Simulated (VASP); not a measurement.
# ZnGeP2 (I-42d) in VASP: notebook, part 3 of 3

VASP 6.6.1. The steps go on from the part before.

## (5) Single point, r2SCAN

Input file POSCAR:

```
ZnGeP2
1.0
   -2.7233405848      2.7233405848      5.3655858440
    2.7233405848     -2.7233405848      5.3655858440
    2.7233405848      2.7233405848     -5.3655858440
Zn Ge P
2 2 4
Direct
    0.7500000000      0.2500000000      0.5000000000
    0.0000000000      0.0000000000      0.0000000000
    0.2500000000      0.7500000000      0.5000000000
    0.5000000000      0.5000000000      0.0000000000
    0.1292100357      0.6250000000      0.0042100357
    0.8750000000      0.8707899643      0.4957899643
    0.3750000000      0.3792100357      0.5042100357
    0.6207899643      0.1250000000      0.9957899643
```

Input file INCAR.step1:

```
PREC = Accurate ; ENCUT = 550
ISMEAR = -1 ; SIGMA = 0.02
LREAL = F ; LASPH = T
NELM = 120 ; NBANDS = 46
GGA = PE ; ALGO = Normal
EDIFF = 1E-5 ; LWAVE = T
LCHARG = F ; GGA_COMPAT = F
```

Input file INCAR.step2:

```
PREC = Accurate ; ENCUT = 550
EDIFF = 1E-6 ; ISMEAR = -1
SIGMA = 0.02 ; LREAL = F
LASPH = T ; NELM = 120
ALGO = Normal ; ISIF = 2
LWAVE = F ; LCHARG = F
METAGGA = R2SCAN ; LMIXTAU = T
NBANDS = 46 ; ISTART = 1
GGA_COMPAT = F
```

Input file KPOINTS:

```
Automatic mesh
0
Gamma
  6 6 6
```

Potentials or basis: VASP PAW PBE potentials, release 64 (Zn, Ge_d, P).

The run is started by

```bash
$ cat potpaw_PBE.64/Zn/POTCAR potpaw_PBE.64/Ge_d/POTCAR potpaw_PBE.64/P/POTCAR > POTCAR
$ cp INCAR.step1 INCAR
$ mpirun -np 1 vasp_std > vasp.out
$ cp INCAR.step2 INCAR
$ mpirun -np 1 vasp_std > vasp.out
```

OUTCAR:

```text
PREC = Accurate
   ENCUT = 550
   EDIFF = 1E-6
   ISMEAR = -1
   LREAL = F
   LASPH = T
   NELM = 120
   ISIF = 2
   METAGGA = R2SCAN
   ISTART = 1

 ion  position               nearest neighbor table
   1  0.750  0.250  0.500-   6 2.36   5 2.36   7 2.36   8 2.36
   2  0.000  0.000  0.000-   8 2.36   5 2.36   7 2.36   6 2.36
   3  0.250  0.750  0.500-   5 2.33   8 2.33   7 2.33   6 2.33
   4  0.500  0.500  0.000-   6 2.33   7 2.33   5 2.33   8 2.33
   5  0.129  0.625  0.004-   3 2.33   4 2.33   2 2.36   1 2.36
[... 1393 lines left out ...]
  Total       -0.1003741     -0.1003741     -0.0993413      0.0000000      0.0000000      0.0000000
  in kB       -1.0103023     -1.0103023     -0.9999064      0.0000000      0.0000000      0.0000000
  external PRESSURE =      -1.0068370 kB  Pullay stress =       0.0000000 kB

 VOLUME and BASIS-vectors are now :
 -----------------------------------------------------------------------------
  energy-cutoff  :      550.00
  volume of cell :      159.18
      direct lattice vectors                 reciprocal lattice vectors
    -2.723340585  2.723340585  5.365585844     0.000000000  0.183598042  0.093186469
     2.723340585 -2.723340585  5.365585844     0.183598042  0.000000000  0.093186469
     2.723340585  2.723340585 -5.365585844     0.183598042  0.183598042  0.000000000

 POSITION                                       TOTAL-FORCE (eV/Angst)
 -----------------------------------------------------------------------------------
     -0.00000      2.72334      2.68279        -0.000000     -0.000000      0.000000
      0.00000      0.00000      0.00000         0.000000     -0.000000      0.000000
      2.72334     -0.00000      2.68279         0.000000     -0.000000     -0.000000
      0.00000      0.00000      5.36559        -0.000000     -0.000000     -0.000000
      1.36167     -1.33874      4.02419         0.000000      0.011960     -0.000000
      1.33874      1.36167      6.70698        -0.011960     -0.000000      0.000000
      1.38460      1.36167      1.34140         0.011960      0.000000     -0.000000
      1.36167      4.06208     -1.34140        -0.000000     -0.011960      0.000000
 -----------------------------------------------------------------------------------
    total drift:                               -0.000001     -0.000001     -0.000000

  FREE ENERGIE OF THE ION-ELECTRON SYSTEM (eV)
  ---------------------------------------------------
  free  energy   TOTEN  =       -83.7656536070 eV

  energy  without entropy=      -83.7656536069  energy(sigma->0) =      -83.76565361
```

OSZICAR.step1:

```text
N       E                     dE             d eps       ncg     rms          rms(c)
DAV:   1     0.715166189731E+03    0.71517E+03   -0.34192E+04  3368   0.298E+03
DAV:   2     0.956230961374E+02   -0.61954E+03   -0.59516E+03  2760   0.859E+02
DAV:   3    -0.271128551422E+02   -0.12274E+03   -0.12047E+03  3016   0.206E+02
DAV:   4    -0.354983555753E+02   -0.83855E+01   -0.83393E+01  3420   0.599E+01
DAV:   5    -0.357037335128E+02   -0.20538E+00   -0.20522E+00  3256   0.102E+01    0.106E+01
DAV:   6    -0.345703443283E+02    0.11334E+01   -0.29816E+00  3808   0.335E+01    0.734E+00
DAV:   7    -0.345331348001E+02    0.37210E-01   -0.22047E+00  3336   0.802E+00    0.323E+00
DAV:   8    -0.345253824829E+02    0.77523E-02   -0.76614E-02  3212   0.187E+00    0.136E+00
DAV:   9    -0.345240688859E+02    0.13136E-02   -0.21656E-02  3434   0.739E-01    0.211E-01
DAV:  10    -0.345241767591E+02   -0.10787E-03   -0.21856E-03  3392   0.424E-01    0.105E-01
DAV:  11    -0.345244300126E+02   -0.25325E-03   -0.37162E-04  3180   0.139E-01    0.587E-02
DAV:  12    -0.345244997045E+02   -0.69692E-04   -0.12081E-04  2876   0.129E-01    0.103E-02
DAV:  13    -0.345245015194E+02   -0.18149E-05   -0.25360E-05  2676   0.667E-02
   1 F= -.34524502E+02 E0= -.34524502E+02  d E =-.220287E-11
```

Wall time 40 min (1 thread of Oxide Virtual Turin-like, shared host); peak memory 0.52 GiB.

What came out:

| Property | Result |
| --- | --- |
| Free energy | -83.7657 eV |
| Pressure | -0.1 GPa |
| Largest force | 0.012 eV/Å |
| Band gap on the k mesh | 1.50 eV (least direct gap 1.63 eV) |

Forces on the atoms (eV/Å):
```
Zn   0.000  0.000  0.000
Zn   0.000  0.000  0.000
Ge   0.000  0.000  0.000
Ge   0.000  0.000  0.000
P    0.000  0.012  0.000
P   -0.012  0.000  0.000
P    0.012  0.000  0.000
P    0.000 -0.012  0.000
```

Levels at points of the mesh, in eV from the valence-band top:
| k point | band 32 | band 33 | band 34 | band 35 | band 36 | band 37 | band 38 | band 39 | band 40 | band 41 |
| --- | --- | --- | --- | --- | --- | --- | --- | --- | --- | --- |
| (0.00, 0.00, 0.00) | -2.68 | -2.68 | -0.08 | -0.08 | 0.00 | 1.63 | 1.84 | 1.91 | 3.42 | 3.42 |
| (0.50, 0.00, 0.00) | -2.82 | -2.54 | -1.93 | -1.70 | -0.99 | 2.69 | 2.81 | 3.09 | 4.35 | 4.44 |
| (0.50, 0.50, 0.00) | -1.95 | -1.25 | -1.25 | -0.78 | -0.78 | 1.56 | 1.56 | 3.38 | 3.38 | 4.35 |
| (0.50, 0.50, 0.50) | -2.58 | -2.01 | -2.01 | -1.41 | -1.41 | 1.50 | 1.50 | 1.73 | 1.73 | 2.71 |

Caveat: the PAW data sets were made with another functional, which shifts forces and pressure a little. A k mesh can miss the band edges.

## (6) Overview

| task | level | cell | cutoff (eV) | smearing | gap on the mesh (eV) | pressure (GPa) | largest force (eV/Å) |
| --- | --- | --- | --- | --- | --- | --- | --- |
| single point | r2SCAN | a = 6.605 Å, angles 131.3, 131.3, 71.3°, 8 atoms, atomic positions A | 550 | gaussian 0.01 eV | 1.50 | -0.1 | 0.01 |
| relaxation of cell and atoms | PBE | relaxed from a = 6.602 Å, angles 131.3, 131.3, 71.3°, 8 atoms, atomic positions B | 500 | fermi-dirac 0.02 eV | 1.16 | 0.0 | - |
| single point | PBE | a = 6.672 Å, angles 131.3, 131.3, 71.3°, 8 atoms, atomic positions C | 500 | fermi-dirac 0.02 eV | 1.15 | 0.0 | 0.03 |
| single point | r2SCAN | a = 6.605 Å, angles 131.3, 131.3, 71.3°, 8 atoms, atomic positions A | 550 | fermi-dirac 0.02 eV | 1.50 | -0.1 | 0.01 |

Alike in all rows: potentials or basis VASP PAW PBE potentials, release 64 (Zn, Ge_d, P); no spin polarisation; k mesh 6 × 6 × 6.

Caveats: the PAW data sets were made with another functional, which shifts forces and pressure a little (at least some runs).

Absolute energies hang on the potentials; compare differences alone.
